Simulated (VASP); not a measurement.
# RaB (P-6m2) in VASP: further runs

Runs on RaB. Level: PBEsol. Tasks: single point, relaxation of shape and atoms at fixed volume.

Program: VASP 6.6.1. These are calculated values, not measurements. Logs are shortened: lines on timing, memory, paths and dates and some standing lists are left out, and cuts for length are marked.

### 1 The cell of the first run

Symmetry: P-6m2, No. 187, hexagonal system. Conventional cell: a = 4.283 Å, b = 4.283 Å, c = 3.682 Å, α = 90.00°, β = 90.00°, γ = 120.00°. Ra (site symmetry -6m2) has 6 B at 3.08 Å and 2 Ra at 3.68 Å within 4.1 Å. B (site symmetry -6m2) has 6 Ra at 3.08 Å and 2 B at 3.68 Å within 4.1 Å.

### 2 Single point, PBEsol

Input file INCAR:

```
PREC = Accurate
ENCUT = 520
EDIFF = 1E-6
ISMEAR = 0
SIGMA = 0.05
LREAL = False
LASPH = True
NELM = 80
ALGO = Normal
ISIF = 2
LWAVE = False
LCHARG = False
GGA = PS
NBANDS = 14
```

Input file KPOINTS:

```
regular mesh
0
Gamma
  8 8 8
```

Input file POSCAR:

```
RaB
1.0
    4.2826762974      0.0000000000      0.0000000000
   -2.1413381487      3.7089064697      0.0000000000
    0.0000000000      0.0000000000      3.6822037426
Ra B
1 1
Direct
    0.0000000000      0.0000000000      0.0000000000
    0.6666666667      0.3333333333      0.5000000000
```

Potentials or basis: VASP PAW PBE potentials, release 64 (Ra_sv, B).

Started as:

```sh
> cat potpaw_PBE.64/Ra_sv/POTCAR potpaw_PBE.64/B/POTCAR > POTCAR
> mpirun -np 1 vasp_std > vasp.out
```

OUTCAR:

```text
PREC = Accurate
   ENCUT = 520
   EDIFF = 1E-6
   ISMEAR = 0
   LREAL = False
   LASPH = True
   NELM = 80
   ISIF = 2
   GGA = PS

 ion  position               nearest neighbor table
   1  0.000  0.000  0.000-
   2  0.667  0.333  0.500-

  LATTYP: Found a hexagonal cell.
 ALAT       =     4.2826762974
 C/A-ratio  =     0.8597903476

  Lattice vectors:

 A1 = (   4.2826762974,   0.0000000000,   0.0000000000)
 A2 = (  -2.1413381487,   3.7089064697,   0.0000000000)
 A3 = (   0.0000000000,   0.0000000000,   3.6822037426)

Analysis of symmetry for initial positions (statically):
=====================================================================
 Subroutine PRICEL returns:
 Original cell was already a primitive cell.

 Routine SETGRP: Setting up the symmetry group for a
 hexagonal supercell.

 Subroutine GETGRP returns: Found 12 space group operations
 (whereof 12 operations were pure point group operations)
 out of a pool of 24 trial point group operations.

The static configuration has the point symmetry D_3h.

Analysis of symmetry for dynamics (positions and initial velocities):
=====================================================================
 Subroutine PRICEL returns:
 Original cell was already a primitive cell.

 Routine SETGRP: Setting up the symmetry group for a
 hexagonal supercell.

 Subroutine GETGRP returns: Found 12 space group operations
 (whereof 12 operations were pure point group operations)
 out of a pool of 24 trial point group operations.

The dynamic configuration has the point symmetry D_3h.

 Subroutine INISYM returns: Found 12 space group operations
 (whereof 12 operations are pure point group operations),
 and found     1 'primitive' translations

----------------------------------------------------------------------------------------

                                     Primitive cell

  volume of cell :      58.4883

  direct lattice vectors                    reciprocal lattice vectors
     4.282676297  0.000000000  0.000000000     0.233498852  0.134810625  0.000000000
    -2.141338149  3.708906470  0.000000000     0.000000000  0.269621250  0.000000000
     0.000000000  0.000000000  3.682203743     0.000000000  0.000000000  0.271576499

  length of vectors
     4.282676297  4.282676297  3.682203743     0.269621250  0.269621250  0.271576499

  position of ions in fractional coordinates (direct lattice)
     0.000000000  0.000000000  0.000000000
     0.666666667  0.333333333  0.500000000

  ion indices of the primitive-cell ions
   primitive index   ion index
                 1           1
                 2           2

----------------------------------------------------------------------------------------

 KPOINTS: regular mesh

Automatic generation of k-mesh.
 Grid dimensions read from file:
 generate k-points for:    8    8    8

 Generating k-lattice:

  Cartesian coordinates                     Fractional coordinates (reciprocal lattice)
     0.029187357  0.016851328  0.000000000     0.125000000  0.000000000  0.000000000
     0.000000000  0.033702656  0.000000000     0.000000000  0.125000000  0.000000000
     0.000000000  0.000000000  0.033947062     0.000000000  0.000000000  0.125000000

  Length of vectors
     0.033702656  0.033702656  0.033947062

  Shift w.r.t. Gamma in fractional coordinates (k-lattice)
     0.000000000  0.000000000  0.000000000

 Subroutine IBZKPT returns following result:
 ===========================================

 Found     50 irreducible k-points:

 Following reciprocal coordinates:
            Coordinates               Weight
  0.000000  0.000000  0.000000      1.000000
  0.125000 -0.000000  0.000000      6.000000
  0.250000 -0.000000  0.000000      6.000000
  0.375000 -0.000000  0.000000      6.000000
  0.500000 -0.000000  0.000000      3.000000
  0.125000  0.125000  0.000000      6.000000
[... 16 lines left out ...]
  0.250000 -0.000000  0.250000     12.000000
  0.375000 -0.000000  0.250000     12.000000
 [... further k-points ...]
   k-points           NKPTS =     50   k-points in BZ     NKDIM =     50   number of bands    NBANDS=     14
   number of dos      NEDOS =    301   number of ions     NIONS =      2
   total plane-waves  NPLWV =  28672
   dimension x,y,z NGX =    32 NGY =   32 NGZ =   28
   dimension x,y,z NGXF=    64 NGYF=   64 NGZF=   56
   ions per type =               1   1
   NGX,Y,Z   is equivalent  to a cutoff of  12.42, 12.42, 12.64 a.u.
   NGXF,Y,Z  is equivalent  to a cutoff of  24.84, 24.84, 25.28 a.u.
 SYSTEM =  unknown system
   PREC   = accura    normal or accurate (medium, high low for compatibility)
   ISTART =      0    job   : 0-new  1-cont  2-samecut
   ICHARG =      2    charge: 1-file 2-atom 10-const
   ISPIN  =      1    spin polarized calculation?
   LNONCOLLINEAR =      F non collinear calculations
   LSORBIT =      F    spin-orbit coupling
   LASPH  =      T    aspherical Exc in radial PAW
   ENCUT  =  520.0 eV  38.22 Ry    6.18 a.u.   7.96  7.96  6.85*2*pi/ulx,y,z
   NELM   =     80;   NELMIN=  2; NELMDL= -5     # of ELM steps
   EDIFF  = 0.1E-05   stopping-criterion for ELM
   LREAL  =      F    real-space projection
   EDIFFG = 0.1E-04   stopping-criterion for IOM
   NSW    =      0    number of steps for IOM
   IBRION =     -1    ionic relax: 0-MD 1-quasi-New 2-CG
   NFREE  =      0    steps in history (QN), initial steepest desc. (CG)
   ISIF   =      2    stress and relaxation
   ISYM   =      2    0-nonsym 1-usesym 2-fastsym
   POTIM  = 0.5000    time-step for ionic-motion
   TEBEG  =    0.0;   TEEND  =   0.0 temperature during run
   PSTRESS=    0.0 pullay stress
   NELECT =      13.0000    total number of electrons
   NUPDOWN=      -1.0000    fix difference up-down
   EMIN   =  10.00;   EMAX   =-10.00  energy-range for DOS
[... 5 lines left out ...]
     AMIX     =   0.40;   BMIX     =  1.00
     AMIX_MAG =   1.60;   BMIX_MAG =  1.00
  volume/ion in A,a.u.               =      29.24       197.35
  Fermi-wavevector in a.u.,A,eV,Ry     =   0.991668  1.873981 13.380043  0.983405
  Thomas-Fermi vector in A             =   2.123426
   LORBIT       =      0    0 simple, 1 ext, 2 COOP (PROOUT), +10 PAW based schemes
   GGA     = PS    functional components
   LHFCALC =     F    Hartree Fock is set to
   AEXX    =    0.0000 exact exchange contribution
   IVDW    =     0    specifies the selected vdW correction
   LEPSILON=     F    determine dielectric tensor
   LRPA    =     F    only Hartree local field effects (RPA)
 non-spin polarized calculation
 Gauss-broadening in eV      SIGMA  =   0.05
  energy-cutoff  :      520.00
  volume of cell :       58.49
 maximum number of plane-waves:      1588
 NGX is ok and might be reduce to    32
   NGX = 15   NGY = 15   NGZ = 13

 number of electron      12.9999999 magnetization

 Free energy of the ion-electron system (eV)
  ---------------------------------------------------
  ext. energy  EPLUGINS =         0.00000000
  ---------------------------------------------------
  free energy    TOTEN  =        -5.95688704 eV

  energy without entropy =       -5.95437437  energy(sigma->0) =       -5.95563070

 E-fermi :   3.5682     XC(G=0):  -9.2888

 val. band max:        3.5579278579   @ k =   0.0000   0.0000   0.0000
 cond. band min:       3.5992073586   @ k =   0.3750   0.2500   0.1250
 fundamental gap:      0.0412795007
 Fermi energy:         3.5682068548

 k-point     1 :       0.0000    0.0000    0.0000
  band No.  band energies     occupation
      1     -25.9065      2.00000
      2      -7.3878      2.00000
      3      -7.3878      2.00000
      4      -6.9552      2.00000
      5      -2.9468      2.00000
      6       3.5579      1.22875
      7       3.5579      1.22875
      8       4.6590      0.00000
      9       5.5991      0.00000
     10       6.4299      0.00000
     11       9.3949      0.00000
     12       9.3949      0.00000
     13      11.3676      0.00000
     14      11.3676      0.00000

 k-point     2 :       0.1250   -0.0000    0.0000
  band No.  band energies     occupation
      1     -25.8990      2.00000
      2      -7.6099      2.00000
      3      -7.4271      2.00000
      4      -6.9340      2.00000
      5      -2.6499      2.00000
      6       3.1284      2.00000
      7       3.7283      0.00001
      8       4.8352      0.00000
      9       5.4164      0.00000
     10       7.1144      0.00000
     11       8.9004      0.00000
     12       9.3442      0.00000
     13      11.1834      0.00000
     14      11.3802      0.00000

 k-point     3 :       0.2500   -0.0000    0.0000
  band No.  band energies     occupation
      1     -25.8808      2.00000
      2      -8.0627      2.00000
      3      -7.5192      2.00000
      4      -6.8818      2.00000
      5      -2.0213      2.00000
      6       2.5341      2.00000
      7       4.1406      0.00000
      8       5.0210      0.00000
      9       5.1639      0.00000
     10       7.6889      0.00000
     11       9.1156      0.00000
     12       9.3894      0.00000
     13      10.8739      0.00000
     14      11.0168      0.00000
[... 324 lines left out ...]
 k-point    23 :       0.2500   -0.0000    0.2500
  band No.  band energies     occupation
      1     -25.8119      2.00000
      2      -8.1097      2.00000
      3      -7.8024      2.00000
      4      -7.3715      2.00000
      5      -1.4375      2.00000
      6       2.6225      2.00000
      7       3.8381      0.00000
      8       3.8685      0.00000
      9       6.3421      0.00000
     10       8.0536      0.00000
     11       8.0912      0.00000
     12       9.5224      0.00000
     13      10.3432      0.00000
     14      11.1011      0.00000

 k-point    24 :       0.3750   -0.0000    0.2500
  band No.  band energies     occupation
      1     -25.7942      2.00000
      2      -8.2214      2.00000
      3      -7.9348      2.00000
      4      -7.4522      2.00000
      5      -1.3667      2.00000
      6       2.2579      2.00000
      7       3.8188      0.00000
      8       4.1517      0.00000
      9       6.5215      0.00000
     10       8.2160      0.00000
     11       9.0478      0.00000
     12       9.8074      0.00000
     13      11.3619      0.00000
     14      11.7040      0.00000

 [... further k-points ...]

------------------------ aborting loop because EDIFF is reached ----------------------------------------

  FORCE on cell =-STRESS in cart. coord.  units (eV):
  Direction    XX          YY          ZZ          XY          YZ          ZX
  --------------------------------------------------------------------------------------
  -------------------------------------------------------------------------------------
  Total       -0.0181284     -0.0181284      0.0204700      0.0000000      0.0000000      0.0000000
  in kB       -0.4965934     -0.4965934      0.5607386      0.0000000      0.0000000      0.0000000
  external PRESSURE =      -0.1441494 kB  Pullay stress =       0.0000000 kB

 VOLUME and BASIS-vectors are now :
 -----------------------------------------------------------------------------
  energy-cutoff  :      520.00
  volume of cell :       58.49
      direct lattice vectors                 reciprocal lattice vectors
     4.282676297  0.000000000  0.000000000     0.233498852  0.134810625  0.000000000
    -2.141338149  3.708906470  0.000000000     0.000000000  0.269621250  0.000000000
     0.000000000  0.000000000  3.682203743     0.000000000  0.000000000  0.271576499

 POSITION                                       TOTAL-FORCE (eV/Angst)
 -----------------------------------------------------------------------------------
      0.00000      0.00000      0.00000         0.000000     -0.000000      0.000000
      2.14134      1.23630      1.84110         0.000000      0.000000      0.000000
 -----------------------------------------------------------------------------------
    total drift:                               -0.000000      0.000000      0.000000

  FREE ENERGIE OF THE ION-ELECTRON SYSTEM (eV)
  ---------------------------------------------------
  free  energy   TOTEN  =        -5.9568870379 eV

  energy  without entropy=       -5.9543743672  energy(sigma->0) =       -5.95563070
```

Wall time 21 s (1 thread of Intel Xeon Platinum 8375C at 2.90GHz (Ice Lake), shared host); peak memory 0.21 GiB.

What came out:

| Property | Result |
| --- | --- |
| Free energy | -5.9569 eV |
| Pressure | 0.0 GPa |
| Band gap on the k mesh | zero (an odd number of electrons rules out a gap without spin polarisation) |

Caveat: the PAW data sets were made with another functional, which shifts forces and pressure a little; spin-orbit coupling is left out, which moves the levels of the heavy elements; an odd number of electrons without spin polarisation forces a metal; a magnetic or distorted state may lie lower.

### 3 Relaxation of shape and atoms at fixed volume, PBEsol

Input file INCAR:

```
SYSTEM = RaB
  ALGO = Fast
  EDIFF = 1E-7
  EDIFFG = -0.01
  ENCUT = 600
  GGA = PS
  IBRION = 2
  ISIF = 4
  ISMEAR = 0
  LASPH = .TRUE.
  LCHARG = .FALSE.
  LREAL = .FALSE.
  LWAVE = .FALSE.
  NELM = 60
  NSW = 60
  PREC = Accurate
  SIGMA = 0.05
```

Input file KPOINTS:

```
k-points
0
G
  8 8 8
  0 0 0
```

Input file POSCAR:

```
RaB
1.0
    4.2327907899      0.0000000000      0.0000000000
   -2.1163953950      3.6657043530      0.0000000000
    0.0000000000      0.0000000000      3.7695083325
Ra B
1 1
Direct
    0.0000000000      0.0000000000      0.0000000000
    0.6666666667      0.3333333333      0.5000000000
```

Potentials or basis: VASP PAW PBE potentials, release 64 (Ra_sv, B).

Started as:

```sh
> cat potpaw_PBE.64/Ra_sv/POTCAR potpaw_PBE.64/B/POTCAR > POTCAR
> mpirun -np 1 vasp_std > vasp.out
```

Wall time 2.3 min (1 thread of Intel Xeon Platinum 8375C at 2.90GHz (Ice Lake), shared host); peak memory 0.24 GiB.

It converged, with:

```
Free energy               : -5.9567 eV
Energy gained by relaxing : 2.7 meV/atom
Ionic steps               : 5
Pressure after relaxing   : 0.0 GPa
Band gap on the k mesh    : zero (an odd number of electrons rules out a gap without spin polarisation)
```

The path:
```
step  energy change (eV)  largest force (eV/Å)  pressure (GPa)  volume (Å³)
   1              0.0000                0.0000            0.05        58.49
   2             -0.0030                0.0000            0.10        58.49
   3             -0.0049                0.0000            0.00        58.49
   4             -0.0039                0.0000            0.02        58.49
   5             -0.0053                0.0000           -0.02        58.49
```

Final structure:
```yaml
crystal:
  lattice:
    - [4.27763, 0.00000, 0.00000]
    - [-2.13881, 3.70453, 0.00000]
    - [0.00000, 0.00000, 3.69090]
  atoms:
    - { symbol: Ra, position: [0.00000, 0.00000, 0.00000] }
    - { symbol: B, position: [0.66667, 0.33333, 0.50000] }
```

Levels at points of the mesh, in eV from the Fermi level:
```
           k point  band 4  band 5  band 6  band 7  band 8  band 9
(0.00, 0.00, 0.00)  -10.54   -6.51    0.00    0.00    1.09    2.01
(0.50, 0.00, 0.00)  -10.39   -4.86   -1.35    0.94    1.14    1.32
(0.00, 0.00, 0.50)  -10.68   -3.99   -2.25    0.33    0.33    3.78
(0.50, 0.00, 0.50)  -10.88   -5.39   -0.89   -0.56   -0.13    3.66
```

Caveat: the PAW data sets were made with another functional, which shifts forces and pressure a little; spin-orbit coupling is left out, which moves the levels of the heavy elements; an odd number of electrons without spin polarisation forces a metal; a magnetic or distorted state may lie lower.

The gap in the log of VASP goes by the Fermi energy; the results here count the filled bands.